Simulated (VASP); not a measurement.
Here is a VASP 6.6.1 calculation.

Contents of INCAR:

```
PREC = Accurate ; ENCUT = 500
EDIFF = 1E-6 ; ISMEAR = -1
SIGMA = 0.1 ; LREAL = F
LASPH = T ; NELM = 120
ALGO = Normal ; ISIF = 2
LWAVE = F ; LCHARG = F
GGA = CA ; NBANDS = 26
GGA_COMPAT = F
```

Contents of KPOINTS:

```
Automatic mesh
0
Gamma
  4 4 4
```

Contents of POSCAR:

```
K3Ba
1.0
    6.2853384913      0.0000000000      0.0000000000
    0.0000000000      6.2853384913      0.0000000000
    0.0000000000      0.0000000000      6.2853384913
Ba K
1 3
Direct
    0.0000000000      0.0000000000      0.0000000000
    0.0000000000      0.5000000000      0.5000000000
    0.5000000000      0.0000000000      0.5000000000
    0.5000000000      0.5000000000      0.0000000000
```

Potentials or basis: VASP PAW LDA potentials, release 64 (Ba_sv, K_sv).

Launch:

```console
$ cat potpaw_LDA.64/Ba_sv/POTCAR potpaw_LDA.64/K_sv/POTCAR > POTCAR
$ mpirun -np 1 vasp_std > vasp.out
```

(1) Estimate the pressure.

(2) Estimate the band gap on the k mesh.

## Answers

(1) 0.0 GPa.

(2) zero (an odd number of electrons rules out a gap without spin polarisation).

Caveat: spin-orbit coupling is left out, which moves the levels of the heavy elements.

Run time: the LDA single point behind this (4 atoms in its input) took 69 s (wall time) on one MPI rank of Intel Xeon (Emerald Rapids). The host was shared with other jobs.
